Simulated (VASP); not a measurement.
# HfTi4S8 in VASP: further runs

The runs below take HfTi4S8 through single point, with PBE.

Program: VASP 6.6.1. These are calculated values, not measurements. Logs are shortened: lines on timing, memory, paths and dates and some standing lists are left out, and cuts for length are marked.

## (1) The cell of the first run

The cell holds a slab with vacuum, 13 atoms: a = 6.820 Å, b = 6.820 Å, c = 14.900 Å, α = 90.00°, β = 90.00°, γ = 120.00°.

## (2) Single point, PBE

The input, INCAR:

```
ALGO     = Normal         # electronic algorithm
EDIFF    = 1E-6           # SCF threshold, eV
ENCUT    = 400            # plane-wave cutoff, eV
GGA      = PE             # functional
GGA_COMPAT= False        
ISIF     = 2              # what is computed and relaxed
ISMEAR   = 0              # smearing method
LASPH    = True           # aspherical terms in the spheres
LCHARG   = False          # write CHGCAR
LREAL    = False          # projectors in reciprocal space
LWAVE    = False          # write WAVECAR
NBANDS   = 65             # bands
NELM     = 120            # most SCF steps
NELMDL   = -8           
PREC     = Accurate       # precision mode
SIGMA    = 0.15           # smearing width, eV
```

The input, KPOINTS:

```
k-points
0
Gamma
  4 4 1
```

The input, POSCAR:

```
HfTi4S8
1.0
    6.8200000000      0.0000000000      0.0000000000
   -3.4100000000      5.9062930000      0.0000000000
    0.0000000000      0.0000000000     14.9000000000
Ti S Hf
4 8 1
Direct
   -0.0026872560     -0.0061006117      0.1655286577
    0.0139446022      0.4996091457      0.1555283893
    0.4942867909     -0.0038296441      0.1721093960
    0.4963214595      0.4898437988      0.1717251678
    0.3129179871      0.1503614873      0.2735426846
    0.1794958674      0.3273715002      0.0697285906
    0.3711786239      0.6795607668      0.2828351007
    0.1783790705      0.8392619533      0.0703875839
    0.8516855549      0.2058318136      0.2636591946
    0.6678179390      0.3276112445      0.0746083221
    0.8515821535      0.6329464183      0.2634100000
    0.6619427339      0.8255555557      0.0765652349
    0.7620568329      0.8738755426      0.3375528859
```

Potentials or basis: VASP PAW PBE potentials, release 64 (Ti_sv, S, Hf_pv).

Started as:

```sh
$ cat potpaw_PBE.64/Ti_sv/POTCAR potpaw_PBE.64/S/POTCAR potpaw_PBE.64/Hf_pv/POTCAR > POTCAR
$ mpirun -np 1 vasp_std > vasp.out
```

OUTCAR:

```text
EDIFF = 1E-6
   ENCUT = 400
   GGA = PE
   ISIF = 2
   ISMEAR = 0
   LASPH = True
   LREAL = False
   NELM = 120
   NELMDL = -8
   PREC = Accurate

 ion  position               nearest neighbor table
   1  0.997  0.994  0.166-  12 2.38   6 2.43   8 2.44   5 2.46   9 2.58  11 2.59  13 2.92
   2  0.014  0.500  0.156-   6 2.37   9 2.37  10 2.37   8 2.37  11 2.38   7 2.84
   3  0.494  0.996  0.172-   8 2.40  10 2.44  12 2.45   5 2.49   7 2.51   9 2.52
   4  0.496  0.490  0.172-   6 2.41  12 2.44  10 2.45   7 2.50  11 2.51   5 2.52  13 3.39
   5  0.313  0.150  0.274-   1 2.46   3 2.49   4 2.52
   6  0.179  0.327  0.070-   2 2.37   4 2.41   1 2.43
   7  0.371  0.680  0.283-  13 2.45   4 2.50   3 2.51   2 2.84
   8  0.178  0.839  0.070-   2 2.37   3 2.40   1 2.44
   9  0.852  0.206  0.264-  13 2.31   2 2.37   3 2.52   1 2.58
  10  0.668  0.328  0.075-   2 2.37   3 2.44   4 2.45
  11  0.852  0.633  0.263-  13 2.30   2 2.38   4 2.51   1 2.59
  12  0.662  0.826  0.077-   1 2.38   4 2.44   3 2.45
  13  0.762  0.874  0.338-  11 2.30   9 2.31   7 2.45   1 2.92   4 3.39

  LATTYP: Found a hexagonal cell.
 ALAT       =     6.8200000000
 C/A-ratio  =     2.1847507331

  Lattice vectors:

 A1 = (   6.8200000000,   0.0000000000,   0.0000000000)
 A2 = (  -3.4100000000,   5.9062930000,   0.0000000000)
 A3 = (   0.0000000000,   0.0000000000,  14.9000000000)

Analysis of symmetry for initial positions (statically):
=====================================================================
 Subroutine PRICEL returns:
 Original cell was already a primitive cell.

 Routine SETGRP: Setting up the symmetry group for a
 hexagonal supercell.

 Subroutine GETGRP returns: Found  1 space group operations
 (whereof  1 operations were pure point group operations)
 out of a pool of 24 trial point group operations.

The static configuration has the point symmetry C_1 .

Analysis of symmetry for dynamics (positions and initial velocities):
=====================================================================
 Subroutine PRICEL returns:
 Original cell was already a primitive cell.

 Routine SETGRP: Setting up the symmetry group for a
 hexagonal supercell.

 Subroutine GETGRP returns: Found  1 space group operations
 (whereof  1 operations were pure point group operations)
 out of a pool of 24 trial point group operations.

The dynamic configuration has the point symmetry C_1 .

 Subroutine INISYM returns: Found  1 space group operations
 (whereof  1 operations are pure point group operations),
 and found     1 'primitive' translations

----------------------------------------------------------------------------------------

                                     Primitive cell

  volume of cell :     600.1857

  direct lattice vectors                    reciprocal lattice vectors
     6.820000000  0.000000000  0.000000000     0.146627566  0.084655468  0.000000000
    -3.410000000  5.906293000  0.000000000     0.000000000  0.169310937  0.000000000
     0.000000000  0.000000000 14.900000000     0.000000000  0.000000000  0.067114094

  length of vectors
     6.820000000  6.819999780 14.900000000     0.169310931  0.169310937  0.067114094

  position of ions in fractional coordinates (direct lattice)
     0.997312744  0.993899388  0.165528658
     0.013944602  0.499609146  0.155528389
     0.494286791  0.996170356  0.172109396
     0.496321460  0.489843799  0.171725168
     0.312917987  0.150361487  0.273542685
     0.179495867  0.327371500  0.069728591
     0.371178624  0.679560767  0.282835101
     0.178379071  0.839261953  0.070387584
     0.851685555  0.205831814  0.263659195
     0.667817939  0.327611244  0.074608322
     0.851582153  0.632946418  0.263410000
     0.661942734  0.825555556  0.076565235
     0.762056833  0.873875543  0.337552886

  ion indices of the primitive-cell ions
   primitive index   ion index
                 1           1
                 2           2
                 3           3
                 4           4
                 5           5
                 6           6
                 7           7
                 8           8
                 9           9
                10          10
                11          11
                12          12
                13          13

----------------------------------------------------------------------------------------

 KPOINTS: k-points

Automatic generation of k-mesh.
 Grid dimensions read from file:
 generate k-points for:    4    4    1

 Generating k-lattice:

  Cartesian coordinates                     Fractional coordinates (reciprocal lattice)
     0.036656891  0.021163867  0.000000000     0.250000000  0.000000000  0.000000000
     0.000000000  0.042327734  0.000000000     0.000000000  0.250000000  0.000000000
     0.000000000  0.000000000  0.067114094     0.000000000  0.000000000  1.000000000

  Length of vectors
     0.042327733  0.042327734  0.067114094

  Shift w.r.t. Gamma in fractional coordinates (k-lattice)
     0.000000000  0.000000000  0.000000000

 Subroutine IBZKPT returns following result:
 ===========================================

 Found     10 irreducible k-points:

 Following reciprocal coordinates:
            Coordinates               Weight
  0.000000  0.000000  0.000000      1.000000
  0.250000 -0.000000  0.000000      2.000000
  0.000000  0.250000  0.000000      2.000000
 -0.250000  0.250000  0.000000      2.000000
  0.500000 -0.000000  0.000000      1.000000
  0.000000  0.500000  0.000000      1.000000
  0.500000  0.500000  0.000000      1.000000
  0.250000  0.250000  0.000000      2.000000
 -0.250000  0.500000  0.000000      2.000000
  0.500000  0.250000  0.000000      2.000000
   k-points           NKPTS =     10   k-points in BZ     NKDIM =     10   number of bands    NBANDS=     65
   number of dos      NEDOS =    301   number of ions     NIONS =     13
   total plane-waves  NPLWV = 225792
   dimension x,y,z NGX =    48 NGY =   48 NGZ =   98
   dimension x,y,z NGXF=    96 NGYF=   96 NGZF=  196
   ions per type =               4   8   1
   NGX,Y,Z   is equivalent  to a cutoff of  11.70, 11.70, 10.93 a.u.
   NGXF,Y,Z  is equivalent  to a cutoff of  23.40, 23.40, 21.87 a.u.
 SYSTEM =  unknown system
   PREC   = accura    normal or accurate (medium, high low for compatibility)
   ISTART =      0    job   : 0-new  1-cont  2-samecut
   ICHARG =      2    charge: 1-file 2-atom 10-const
   ISPIN  =      1    spin polarized calculation?
   LNONCOLLINEAR =      F non collinear calculations
   LSORBIT =      F    spin-orbit coupling
   LASPH  =      T    aspherical Exc in radial PAW
   ENCUT  =  400.0 eV  29.40 Ry    5.42 a.u.  11.12 11.12 24.30*2*pi/ulx,y,z
   NELM   =    120;   NELMIN=  2; NELMDL= -8     # of ELM steps
   EDIFF  = 0.1E-05   stopping-criterion for ELM
   LREAL  =      F    real-space projection
   EDIFFG = 0.1E-04   stopping-criterion for IOM
   NSW    =      0    number of steps for IOM
   IBRION =     -1    ionic relax: 0-MD 1-quasi-New 2-CG
   NFREE  =      0    steps in history (QN), initial steepest desc. (CG)
   ISIF   =      2    stress and relaxation
   ISYM   =      2    0-nonsym 1-usesym 2-fastsym
   POTIM  = 0.5000    time-step for ionic-motion
   TEBEG  =    0.0;   TEEND  =   0.0 temperature during run
   PSTRESS=    0.0 pullay stress
   NELECT =     106.0000    total number of electrons
   NUPDOWN=      -1.0000    fix difference up-down
   EMIN   =  10.00;   EMAX   =-10.00  energy-range for DOS
   EFERMI =   0.00;   METHOD = LEGACY
   ISMEAR =     0;   SIGMA  =   0.15  broadening in eV -4-tet -1-fermi 0-gaus
   EFERMI_NEDOS =   21; number of points for ismear=-14 and -15
   IALGO  =     38    algorithm
   IMIX   =      4    mixing-type and parameters
     AMIX     =   0.40;   BMIX     =  1.00
     AMIX_MAG =   1.60;   BMIX_MAG =  1.00
  volume/ion in A,a.u.               =      46.17       311.56
  Fermi-wavevector in a.u.,A,eV,Ry     =   0.918505  1.735723 11.478577  0.843652
  Thomas-Fermi vector in A             =   2.043594
   LORBIT       =      0    0 simple, 1 ext, 2 COOP (PROOUT), +10 PAW based schemes
   GGA     = PE    functional components
   LHFCALC =     F    Hartree Fock is set to
   AEXX    =    0.0000 exact exchange contribution
   IVDW    =     0    specifies the selected vdW correction
   LEPSILON=     F    determine dielectric tensor
   LRPA    =     F    only Hartree local field effects (RPA)
 non-spin polarized calculation
 Gauss-broadening in eV      SIGMA  =   0.15
  energy-cutoff  :      400.00
  volume of cell :      600.19
 maximum number of plane-waves:     10919
 NGX is ok and might be reduce to    48
   NGX = 23   NGY = 23   NGZ = 49

 number of electron     106.0000009 magnetization

 Free energy of the ion-electron system (eV)
  ---------------------------------------------------
  ext. energy  EPLUGINS =         0.00000000
  ---------------------------------------------------
  free energy    TOTEN  =       -88.95259393 eV

  energy without entropy =      -88.84474883  energy(sigma->0) =      -88.89867138

 E-fermi :   0.2156     XC(G=0):  -5.0090

 val. band max:        0.2127334867   @ k =   0.5000   0.2500   0.0000
 cond. band min:       0.2758008018   @ k =  -0.2500   0.5000   0.0000
 fundamental gap:      0.0630673151
 Fermi energy:         0.2155501485

 k-point     1 :       0.0000    0.0000    0.0000
  band No.  band energies     occupation
      1     -57.5590      2.00000
      2     -57.5484      2.00000
      3     -57.4064      2.00000
      4     -57.3164      2.00000
      5     -33.8877      2.00000
      6     -33.8425      2.00000
[... 57 lines left out ...]
     64       1.8578      0.00000
     65       1.8646      0.00000

 k-point     2 :       0.2500   -0.0000    0.0000
  band No.  band energies     occupation
      1     -57.5589      2.00000
      2     -57.5484      2.00000
      3     -57.4065      2.00000
      4     -57.3165      2.00000
      5     -33.8823      2.00000
      6     -33.8357      2.00000
[... 601 lines left out ...]
     64       1.7463      0.00000
     65       1.9690      0.00000

------------------------ aborting loop because EDIFF is reached ----------------------------------------

  FORCE on cell =-STRESS in cart. coord.  units (eV):
  Direction    XX          YY          ZZ          XY          YZ          ZX
  --------------------------------------------------------------------------------------
  -------------------------------------------------------------------------------------
  Total        0.9183296      4.4486813     -0.7960515     -3.1544719     -0.8914102     -1.7408152
  in kB        2.4514528     11.8756187     -2.1250352     -8.4207663     -2.3795923     -4.6470530
  external PRESSURE =       4.0673454 kB  Pullay stress =       0.0000000 kB

 VOLUME and BASIS-vectors are now :
 -----------------------------------------------------------------------------
  energy-cutoff  :      400.00
  volume of cell :      600.19
      direct lattice vectors                 reciprocal lattice vectors
     6.820000000  0.000000000  0.000000000     0.146627566  0.084655468  0.000000000
    -3.410000000  5.906293000  0.000000000     0.000000000  0.169310937  0.000000000
     0.000000000  0.000000000 14.900000000     0.000000000  0.000000000  0.067114094

 POSITION                                       TOTAL-FORCE (eV/Angst)
 -----------------------------------------------------------------------------------
      3.41248      5.87026      2.46638         0.064812      0.028172      0.018620
     -1.60856      2.95084      2.31737        -0.076967     -0.024919      0.007388
     -0.02590      5.88367      2.56443         0.057699      0.108652      0.041336
      1.71454      2.89316      2.55871         0.127293     -0.043219      0.059721
      1.62137      0.88808      4.07579         0.269068      0.166161     -0.208580
      0.10782      1.93355      1.03896         0.036068      0.042748      0.014637
      0.21414      4.01369      4.21424        -0.020944     -0.011858      0.105284
     -1.64534      4.95693      1.04878         0.058717      0.020167     -0.001853
      5.10661      1.21570      3.92852         0.277672     -0.099137      0.117994
      3.43736      1.93497      1.11166         0.024288      0.014759     -0.110151
      3.64944      3.73837      3.92481         0.098872      0.274490      0.091384
      1.69931      4.87597      1.14082         0.050916      0.018651      0.046367
      2.21731      5.16137      5.02954        -0.967495     -0.494668     -0.182147
 -----------------------------------------------------------------------------------
    total drift:                               -0.000067     -0.000161      0.000713

  FREE ENERGIE OF THE ION-ELECTRON SYSTEM (eV)
  ---------------------------------------------------
  free  energy   TOTEN  =       -88.9525939337 eV

  energy  without entropy=      -88.8447488269  energy(sigma->0) =      -88.89867138
```

Run time: 20 min. Hardware: 1 thread of Oxide Virtual Turin-like, shared host; peak memory 0.57 GiB.

Results:

* Free energy: -88.9526 eV
* Largest force: 1.102 eV/Å
* Band gap on the k mesh: zero (bands 53 and 54 overlap by 0.33 eV)

Forces on the atoms (eV/Å):
```
Ti   0.065  0.028  0.019
Ti  -0.077 -0.025  0.007
Ti   0.058  0.109  0.041
Ti   0.127 -0.043  0.060
S    0.269  0.166 -0.209
S    0.036  0.043  0.015
S   -0.021 -0.012  0.105
S    0.059  0.020 -0.002
S    0.278 -0.099  0.118
S    0.024  0.015 -0.110
S    0.099  0.274  0.091
S    0.051  0.019  0.046
Hf  -0.967 -0.495 -0.182
```

Caveat: there is no dipole correction, which matters where the two faces differ; spin-orbit coupling is left out, which moves the levels of the heavy elements.

## (3) Single point, PBE

The input, INCAR:

```
PREC = Accurate ; ENCUT = 400
EDIFF = 1E-6 ; ISMEAR = 0
SIGMA = 0.15 ; LREAL = F
LASPH = T ; NELM = 120
ALGO = Normal ; ISIF = 2
LWAVE = F ; LCHARG = F
GGA = PE ; NBANDS = 65
GGA_COMPAT = F ; NELMDL = -8
```

The input, KPOINTS:

```
Automatic mesh
0
Gamma
  4 4 1
```

The input, POSCAR:

```
HfTi4S8
1.0
    6.8200000000      0.0000000000      0.0000000000
   -3.4100000000      5.9062930000      0.0000000000
    0.0000000000      0.0000000000     14.9000000000
Ti S Hf
4 8 1
Direct
   -0.0035001492     -0.0061803571      0.1660517450
    0.0149158681      0.4996223520      0.1556755705
    0.4929758206     -0.0050375083      0.1715861074
    0.4951758829      0.4905960473      0.1711096644
    0.3111389665      0.1494937688      0.2739431544
    0.1782664638      0.3265965640      0.0695871141
    0.3743765748      0.6812933256      0.2826146309
    0.1769260560      0.8385679478      0.0704873154
    0.8490936341      0.2058714324      0.2635918121
    0.6676815931      0.3275983768      0.0749057047
    0.8486304433      0.6298028222      0.2632174497
    0.6621621104      0.8258579451      0.0761533557
    0.7710790951      0.8778162546      0.3382576510
```

Potentials or basis: VASP PAW PBE potentials, release 64 (Ti_sv, S, Hf_pv).

Started as:

```sh
$ cat potpaw_PBE.64/Ti_sv/POTCAR potpaw_PBE.64/S/POTCAR potpaw_PBE.64/Hf_pv/POTCAR > POTCAR
$ mpirun -np 1 vasp_std > vasp.out
```

It took 19 min on 1 thread of Oxide Virtual Turin-like, shared host; peak memory 0.57 GiB.

Results (log left out):

```
Free energy            : -88.8657 eV
Largest force          : 1.233 eV/Å
Band gap on the k mesh : zero (bands 53 and 54 overlap by 0.29 eV)
```

Forces on the atoms (eV/Å):
```
Ti   0.052  0.028  0.002
Ti  -0.092 -0.032 -0.052
Ti   0.048  0.120  0.071
Ti   0.135 -0.058  0.092
S    0.240  0.146 -0.207
S    0.058  0.044  0.014
S    0.056  0.028  0.201
S    0.070  0.037 -0.004
S    0.312 -0.103  0.119
S    0.031  0.013 -0.110
S    0.139  0.287  0.081
S    0.037  0.007  0.062
Hf  -1.086 -0.516 -0.271
```

Levels at points of the mesh, in eV from the Fermi level:
```tsv
k point	band 50	band 51	band 52	band 53	band 54	band 55	band 56	band 57
(0.00, 0.00, 0.00)	-1.19	-1.04	-0.74	-0.39	-0.25	0.19	0.28	0.50
(0.50, 0.00, 0.00)	-2.07	-1.61	-0.57	-0.04	0.18	0.58	0.61	0.66
(0.00, 0.50, 0.00)	-2.00	-1.67	-0.18	-0.04	0.11	0.30	0.45	0.59
(0.50, 0.50, 0.00)	-2.00	-1.68	-0.17	-0.03	0.10	0.31	0.44	0.58
```

Caveat: there is no dipole correction, which matters where the two faces differ; spin-orbit coupling is left out, which moves the levels of the heavy elements.

(Part 1 of 2 ends here.)

The gap in the log of VASP goes by the Fermi energy; the results here count the filled bands.